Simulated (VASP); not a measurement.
# TiO2 in VASP: a series of runs

TiO2 is run at these levels: PBE+D3(BJ); tasks: single point.

All numbers are computed with VASP 6.6.1; they aren't measurements. Logs are shortened: lines on timing, memory, paths and dates and some standing lists are left out, and cuts for length are marked.

### 1 The cell of the first run

The cell holds a slab with vacuum, 3 atoms: a = 3.076 Å, b = 3.076 Å, c = 32.000 Å, α = 90.00°, β = 90.00°, γ = 120.00°.

### 2 Single point, PBE+D3(BJ)

The input, INCAR:

```
SYSTEM = TiO2
PREC     = Accurate       ! precision mode
ENCUT    = 520            ! plane-wave cutoff, eV
EDIFF    = 1E-6           ! SCF threshold, eV
ISMEAR   = 0              ! smearing method
SIGMA    = 0.02           ! smearing width, eV
LREAL    = .False.        ! projectors in reciprocal space
LASPH    = .True.         ! aspherical terms in the spheres
NELM     = 120            ! most SCF steps
ALGO     = Normal         ! electronic algorithm
ISIF     = 2              ! what is computed and relaxed
LWAVE    = .False.        ! write WAVECAR
LCHARG   = .False.        ! write CHGCAR
LDIPOL   = .True.       
IDIPOL   = 3            
DIPOL    = 0.5 0.5 0.500
GGA      = PE             ! functional
IVDW     = 12             ! dispersion correction
NBANDS   = 19             ! bands
GGA_COMPAT= .False.      
NELMDL   = -8
```

The input, KPOINTS:

```
regular mesh
0
Gamma
  9 9 1
  0 0 0
```

The input, POSCAR:

```
TiO2
1.0
    3.0760000000      0.0000000000      0.0000000000
   -1.5380000000      2.6638941420      0.0000000000
    0.0000000000      0.0000000000     32.0000000000
Ti O
1 2
Direct
    0.0000000000      0.0000000000      0.5000000000
    0.3333333333      0.6666666667      0.5289687500
    0.6666666667      0.3333333333      0.4710312500
```

Potentials or basis: VASP PAW PBE potentials, release 64 (Ti_sv, O).

Launch:

```
cat potpaw_PBE.64/Ti_sv/POTCAR potpaw_PBE.64/O/POTCAR > POTCAR
mpirun -np 1 vasp_std > vasp.out
```

OUTCAR:

```text
SYSTEM = TiO2
   PREC = Accurate
   ENCUT = 520
   EDIFF = 1E-6
   ISMEAR = 0
   LREAL = .False.
   LASPH = .True.
   NELM = 120
   ISIF = 2
   GGA = PE
   IVDW = 12
   NELMDL = -8
 IVDW          = 12

 ion  position               nearest neighbor table
   1  0.000  0.000  0.500-   2 2.00   3 2.00   2 2.00   3 2.00   3 2.00   2 2.00
   2  0.333  0.667  0.529-   1 2.00   1 2.00   1 2.00
   3  0.667  0.333  0.471-   1 2.00   1 2.00   1 2.00

  LATTYP: Found a hexagonal cell.
 ALAT       =     3.0760000000
 C/A-ratio  =    10.4031209363

  Lattice vectors:

 A1 = (   3.0760000000,   0.0000000000,   0.0000000000)
 A2 = (  -1.5380000000,   2.6638941420,   0.0000000000)
 A3 = (   0.0000000000,   0.0000000000,  32.0000000000)

Analysis of symmetry for initial positions (statically):
=====================================================================
 Subroutine PRICEL returns:
 Original cell was already a primitive cell.

 Routine SETGRP: Setting up the symmetry group for a
 hexagonal supercell.

 Subroutine GETGRP returns: Found 12 space group operations
 (whereof 12 operations were pure point group operations)
 out of a pool of 24 trial point group operations.

The static configuration has the point symmetry D_3d.

Analysis of symmetry for dynamics (positions and initial velocities):
=====================================================================
 Subroutine PRICEL returns:
 Original cell was already a primitive cell.

 Routine SETGRP: Setting up the symmetry group for a
 hexagonal supercell.

 Subroutine GETGRP returns: Found 12 space group operations
 (whereof 12 operations were pure point group operations)
 out of a pool of 24 trial point group operations.

The dynamic configuration has the point symmetry D_3d.

 Subroutine INISYM returns: Found 12 space group operations
 (whereof 12 operations are pure point group operations),
 and found     1 'primitive' translations

----------------------------------------------------------------------------------------

                                     Primitive cell

  volume of cell :     262.2124

  direct lattice vectors                    reciprocal lattice vectors
     3.076000000  0.000000000  0.000000000     0.325097529  0.187695146  0.000000000
    -1.538000000  2.663894142  0.000000000     0.000000000  0.375390292  0.000000000
     0.000000000  0.000000000 32.000000000     0.000000000  0.000000000  0.031250000

  length of vectors
     3.076000000  3.076000000 32.000000000     0.375390292  0.375390292  0.031250000

[... 74 lines left out ...]
   NFREE  =      0    steps in history (QN), initial steepest desc. (CG)
   ISIF   =      2    stress and relaxation
   ISYM   =      2    0-nonsym 1-usesym 2-fastsym
   POTIM  = 0.5000    time-step for ionic-motion
   TEBEG  =    0.0;   TEEND  =   0.0 temperature during run
   PSTRESS=    0.0 pullay stress
   NELECT =      24.0000    total number of electrons
   NUPDOWN=      -1.0000    fix difference up-down
   EMIN   =  10.00;   EMAX   =-10.00  energy-range for DOS
   EFERMI =   0.00;   METHOD = LEGACY
   ISMEAR =     0;   SIGMA  =   0.02  broadening in eV -4-tet -1-fermi 0-gaus
   EFERMI_NEDOS =   21; number of points for ismear=-14 and -15
   IALGO  =     38    algorithm
   IMIX   =      4    mixing-type and parameters
     AMIX     =   0.40;   BMIX     =  1.00
     AMIX_MAG =   1.60;   BMIX_MAG =  1.00
  volume/ion in A,a.u.               =      87.40       589.83
  Fermi-wavevector in a.u.,A,eV,Ry     =   0.737781  1.394204  7.405935  0.544321
  Thomas-Fermi vector in A             =   1.831545
   LORBIT       =      0    0 simple, 1 ext, 2 COOP (PROOUT), +10 PAW based schemes
   GGA     = PE    functional components
   LHFCALC =     F    Hartree Fock is set to
   AEXX    =    0.0000 exact exchange contribution
   IVDW    =    12    specifies the selected vdW correction
   LEPSILON=     F    determine dielectric tensor
   LRPA    =     F    only Hartree local field effects (RPA)
 non-spin polarized calculation
 Gauss-broadening in eV      SIGMA  =   0.02
  energy-cutoff  :      520.00
  volume of cell :      262.21
 maximum number of plane-waves:      7077
 NGX is ok and might be reduce to    24
   NGX = 11   NGY = 11   NGZ =119

 number of electron      23.9999990 magnetization

 dipolmoment           0.000000      0.000000     -0.000000 electrons x Angstroem

 Free energy of the ion-electron system (eV)
  ---------------------------------------------------
  ext. energy  EPLUGINS =         0.00000000
  ---------------------------------------------------
  free energy    TOTEN  =       -26.42969791 eV

  energy without entropy =      -26.42969791  energy(sigma->0) =      -26.42969791

 E-fermi :  -6.4724     XC(G=0):  -1.7430

 val. band max:       -6.5995167634   @ k =   0.2222   0.1111   0.0000
 cond. band min:      -4.1115886365   @ k =   0.0000   0.0000   0.0000
 fundamental gap:      2.4879281269
 Fermi energy:        -6.4723574569

 k-point     1 :       0.0000    0.0000    0.0000
  band No.  band energies     occupation
      1     -63.1846      2.00000
      2     -39.4414      2.00000
      3     -39.1860      2.00000
      4     -39.1860      2.00000
      5     -23.9360      2.00000
      6     -22.1577      2.00000
[... 241 lines left out ...]
      6     -22.6775      2.00000
[... 11 lines left out ...]
     18       6.4002      0.00000
     19       6.8449      0.00000

------------------------ aborting loop because EDIFF is reached ----------------------------------------

 vacuum level on the upper side and lower side of the slab       (xc-potential included)        -0.007        -0.007

 Edisp (eV)   -0.37890

 E8    (eV) :    -0.1576

  FORCE on cell =-STRESS in cart. coord.  units (eV):
  Direction    XX          YY          ZZ          XY          YZ          ZX
  --------------------------------------------------------------------------------------
  -------------------------------------------------------------------------------------
  Total      -2.82359    -2.82359     0.08124     0.00000     0.00000    -0.00000
  in kB     -17.25276   -17.25276     0.49641     0.00000     0.00000    -0.00000
  external pressure =      -11.34 kB  Pullay stress =        0.00 kB

 VOLUME and BASIS-vectors are now :
 -----------------------------------------------------------------------------
  energy-cutoff  :      520.00
  volume of cell :      262.21
      direct lattice vectors                 reciprocal lattice vectors
     3.076000000  0.000000000  0.000000000     0.325097529  0.187695146  0.000000000
    -1.538000000  2.663894142  0.000000000     0.000000000  0.375390292  0.000000000
     0.000000000  0.000000000 32.000000000     0.000000000  0.000000000  0.031250000

 POSITION                                       TOTAL-FORCE (eV/Angst)
 -----------------------------------------------------------------------------------
      0.00000      0.00000     16.00000         0.000000     -0.000000      0.000000
     -0.00000      1.77593     16.92700        -0.000000     -0.000000      0.070920
      1.53800      0.88796     15.07300         0.000000      0.000000     -0.070920
 -----------------------------------------------------------------------------------
    total drift:                                0.000000      0.000000      0.000000

  FREE ENERGIE OF THE ION-ELECTRON SYSTEM (eV)
  ---------------------------------------------------
  free  energy   TOTEN  =       -26.8085962063 eV

  energy  without entropy=      -26.8085962063  energy(sigma->0) =      -26.80859621

 vacuum level on the upper side and lower side of the slab         1.480         1.480
```

Wall time 1.9 min (1 thread of Intel Xeon 8481C, shared host); peak memory 0.36 GiB.

What came out:

| Quantity | Value |
| --- | --- |
| Free energy | -26.8086 eV |
| Largest force | 0.071 eV/Å |
| Band gap on the k mesh | 2.49 eV (least direct gap 2.74 eV) |
| Dispersion energy per atom | -0.126 eV |

Forces in eV/Å, atoms in the order of the input:
```
Ti   0.000  0.000  0.000
O    0.000  0.000  0.071
O    0.000  0.000 -0.071
```

Levels at points of the mesh, in eV from the valence-band top:
| k point | band 8 | band 9 | band 10 | band 11 | band 12 | band 13 | band 14 | band 15 | band 16 | band 17 |
| --- | --- | --- | --- | --- | --- | --- | --- | --- | --- | --- |
| (0.00, 0.00, 0.00) | -3.70 | -3.39 | -0.60 | -0.25 | -0.25 | 2.49 | 2.49 | 4.14 | 6.62 | 6.62 |

### 3 Single point, PBE+D3(BJ)

The input, INCAR:

```
  PREC = Accurate
  ENCUT = 520
  EDIFF = 1E-6
  ISMEAR = 0
  SIGMA = 0.02
  LREAL = F
  LASPH = T
  NELM = 120
  ALGO = Normal
  ISIF = 2
  LWAVE = F
  LCHARG = F
  LDIPOL = T
  IDIPOL = 3
  DIPOL = 0.5 0.5 0.500
  GGA = PE
  IVDW = 12
  NBANDS = 19
  GGA_COMPAT = F
  NELMDL = -8
```

The input, KPOINTS:

```
regular mesh
0
Gamma
  9 9 1
```

The input, POSCAR:

```
TiO2
1.0
    3.0760000000      0.0000000000      0.0000000000
   -1.5380000000      2.6638941420      0.0000000000
    0.0000000000      0.0000000000     32.0000000000
Ti O
1 2
Direct
    0.0000000000      0.0000000000      0.5000000000
    0.3333333333      0.6666666667      0.5283125000
    0.6666666667      0.3333333333      0.4716875000
```

Potentials or basis: VASP PAW PBE potentials, release 64 (Ti_sv, O).

Launch:

```
cat potpaw_PBE.64/Ti_sv/POTCAR potpaw_PBE.64/O/POTCAR > POTCAR
mpirun -np 1 vasp_std > vasp.out
```

Run time: 2.5 min. Hardware: 1 thread of Intel Xeon (Emerald Rapids), shared host; peak memory 0.36 GiB.

Results (log left out):

```yaml
Free_energy: -26.7977 eV
Largest_force: 0.451 eV/Å
Band_gap_on_the_k_mesh: 2.50 eV (least direct gap 2.76 eV)
Dispersion_energy_per_atom: -0.127 eV
```

Forces in eV/Å, atoms in the order of the input:
```
Ti   0.000  0.000  0.000
O    0.000  0.000  0.451
O    0.000  0.000 -0.451
```

Levels at points of the mesh, in eV from the valence-band top:
| k point | band 10 | band 11 | band 12 | band 13 | band 14 | band 15 |
| --- | --- | --- | --- | --- | --- | --- |
| (0.00, 0.00, 0.00) | -0.65 | -0.26 | -0.26 | 2.50 | 2.50 | 4.21 |

### 4 Single point, PBE+D3(BJ)

This run uses another cell than the first one.

The input, INCAR:

```
SYSTEM = TiO2
  ALGO = Normal
  DIPOL = 0.5 0.5 0.500
  EDIFF = 1E-6
  ENCUT = 520
  GGA = PE
  GGA_COMPAT = .False.
  IDIPOL = 3
  ISIF = 2
  ISMEAR = 0
  IVDW = 12
  LASPH = .True.
  LCHARG = .False.
  LDIPOL = .True.
  LREAL = .False.
  LWAVE = .False.
  NBANDS = 19
  NELM = 120
  NELMDL = -8
  PREC = Accurate
  SIGMA = 0.02
```

The input, KPOINTS:

```
k-points
0
Gamma
  9 9 1
  0 0 0
```

The input, POSCAR:

```
TiO2
1.0
    2.8280000000      0.0000000000      0.0000000000
   -1.4140000000      2.4491198419      0.0000000000
    0.0000000000      0.0000000000     32.0000000000
Ti O
1 2
Direct
    0.0000000000      0.0000000000      0.5000000000
    0.3333333333      0.6666666667      0.5322500000
    0.6666666667      0.3333333333      0.4677500000
```

Launch:

```
cat potpaw_PBE.64/Ti_sv/POTCAR potpaw_PBE.64/O/POTCAR > POTCAR
mpirun -np 1 vasp_std > vasp.out
```

It took 99 s on 1 thread of Intel Xeon (Emerald Rapids), shared host; peak memory 0.39 GiB.

It converged, with:

```yaml
Free_energy: -26.6118 eV
Largest_force: 0.070 eV/Å
Band_gap_on_the_k_mesh: 2.91 eV (least direct gap 3.06 eV)
Dispersion_energy_per_atom: -0.150 eV
```

Forces on the atoms (eV/Å):
```
Ti   0.000  0.000  0.000
O    0.000  0.000  0.070
O    0.000  0.000 -0.070
```

Levels at points of the mesh, in eV from the valence-band top:
| k point | band 9 | band 10 | band 11 | band 12 | band 13 | band 14 | band 15 | band 16 |
| --- | --- | --- | --- | --- | --- | --- | --- | --- |
| (0.00, 0.00, 0.00) | -3.41 | -0.82 | 0.00 | 0.00 | 3.06 | 3.06 | 4.65 | 7.28 |

### 5 Summary

| cell | gap on the mesh (eV) | largest force (eV/Å) |
| --- | --- | --- |
| a = 3.076, b = 3.076, c = 32.000 Å, angles 90.0, 90.0, 120.0°, 3 atoms, atomic positions A | 2.49 | 0.07 |
| a = 3.076, b = 3.076, c = 32.000 Å, angles 90.0, 90.0, 120.0°, 3 atoms, atomic positions B | 2.50 | 0.45 |
| a = 2.828, b = 2.828, c = 32.000 Å, angles 90.0, 90.0, 120.0°, 3 atoms, atomic positions C | 2.91 | 0.07 |

Alike in all rows: task single point; level PBE+D3(BJ); potentials or basis VASP PAW PBE potentials, release 64 (Ti_sv, O); no spin polarisation; k mesh 9 × 9 × 1; cutoff (eV) 520; smearing gaussian 0.02 eV.

Total energies depend on the potentials used, so only differences within one code and one set of settings carry meaning.
